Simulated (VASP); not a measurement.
Set up this calculation in VASP 6.6.1, as the native input.

| Item | Value |
| --- | --- |
| Task | single point |
| Functional | PBE |
| Potentials or basis | VASP PAW PBE potentials, release 64 (Si) |
| Cutoff | 400 eV |
| k mesh | 2 × 2 × 2 |
| Occupations | fermi-dirac, width 0.02 eV |
| Spin | no spin polarisation |
| Dipole correction | no |
| Further INCAR settings | ALGO = Normal; EDIFF = 1e-06; NBANDS = 48 |

The structure of Si (a cell with a defect) lies in POSCAR:

```
Si
1.0
    0.0000000000      5.4300000000      5.4300000000
    5.4300000000      0.0000000000      5.4300000000
    5.4300000000      5.4300000000      0.0000000000
Si
17
Direct
   -0.0275966851     -0.0201749540      0.0222375691
    0.1724953959      0.1220165746      0.0895119705
    0.0108195212     -0.0018508287      0.4566022099
    0.0825230203      0.1272191529      0.6230755064
    0.0685359116      0.4847053407     -0.0250736648
    0.1553591160      0.6428729282      0.1367955801
   -0.0566850829      0.5332965009      0.4880662983
    0.1481860037      0.6165101289      0.6051104972
    0.5424953959     -0.0000092081     -0.0269521179
    0.5887384899      0.1438950276      0.1512430939
    0.4565193370      0.0114548803      0.5081767956
    0.6323296501      0.0954419890      0.6044475138
    0.5219981584      0.5227348066      0.0242633517
    0.7046500921      0.6210589319      0.1236003683
    0.5237292818      0.4658471455      0.5024585635
    0.5646500921      0.6367495396      0.6684438306
   -0.0328268877      0.3082965009      0.8671546961
```

The input as run:

INCAR

```
PREC = Accurate
ENCUT = 400
EDIFF = 1E-6
ISMEAR = -1
SIGMA = 0.02
LREAL = False
LASPH = True
NELM = 120
ALGO = Normal
ISIF = 2
LWAVE = False
LCHARG = False
GGA = PE
NBANDS = 48
GGA_COMPAT = False
```

KPOINTS

```
Automatic mesh
0
Gamma
  2 2 2
```

Potentials or basis: VASP PAW PBE potentials, release 64 (Si).

Run with:

```bash
$ cat potpaw_PBE.64/Si/POTCAR > POTCAR
$ mpirun -np 1 vasp_std > vasp.out
```

Results of the run:

| Item | Value |
| --- | --- |
| Pressure | 4.1 GPa |
| Largest force | 2.494 eV/Å |
| Band gap on the k mesh | zero (bands 34 and 35 overlap by 0.51 eV) |

Caveat: the k points lie up to 0.50 Å⁻¹ apart, too coarse for converged energies and pressures of a metal.

It took 98 s on 1 thread of Intel Xeon 8481C, with other jobs on the host, peak memory 0.34 GiB.
